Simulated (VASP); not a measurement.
Input of a VASP 6.6.1 run:

The input INCAR:

```
PREC = Accurate
ENCUT = 600
EDIFF = 1E-7
ISMEAR = -1
SIGMA = 0.05
LREAL = False
LASPH = True
NELM = 80
ALGO = Normal
ISIF = 3
LWAVE = False
LCHARG = False
GGA = PS
IBRION = 2
NSW = 60
EDIFFG = -0.01
PSTRESS = 20.0
```

File KPOINTS:

```
regular mesh
0
Gamma
  8 8 4
```

POSCAR

```
CO2
1.0
    2.6359112300     -2.3873781200      0.0000000000
    2.6359112300      2.3873781200      0.0000000000
    0.0000000000      0.0000000000      6.5871749100
O C
4 2
Direct
    0.3065085700      0.6934914300      0.6081566100
    0.6934914300      0.3065085700      0.3918433900
    0.1934914300      0.8065085700      0.1081566100
    0.8065085700      0.1934914300      0.8918433900
    0.5000000000      0.5000000000      0.5000000000
    0.0000000000      0.0000000000      0.0000000000
```

Potentials or basis: VASP PAW PBE potentials, release 64 (O, C).

Command:

```sh
$ cat potpaw_PBE.64/O/POTCAR potpaw_PBE.64/C/POTCAR > POTCAR
$ mpirun -np 1 vasp_std > vasp.out
```

Estimate the relaxed volume.

12.51 Å³/atom.

Predict the space group after relaxing (to 0.1 Å).

Cmce (No. 64).

Estimate the relaxed cell.

a = 3.462 Å, b = 3.462 Å, c = 6.295 Å, α = 90.00°, β = 90.00°, γ = 84.17°.

Estimate the band gap on the k mesh.

6.51 eV (least direct gap 7.18 eV).

Stress tensor (GPa, compression positive):
```
1.93 0.00 0.00
0.00 2.04 0.00
0.00 0.00 1.98
```

Caveat: the cell is relaxed towards a set pressure, so the run minimises the enthalpy, not the energy; this functional lacks dispersion, which holds the molecules together, so the pressure and a relaxed volume are unreliable; the PAW data sets were made with another functional, which shifts forces and pressure a little. A k mesh can miss the band edges.

Timing: the PBEsol cell relaxation behind this (6 atoms in its input) needed 32 min of wall time on one MPI rank of Intel Xeon 8259CL. The host was shared with other jobs, which can slow a run.
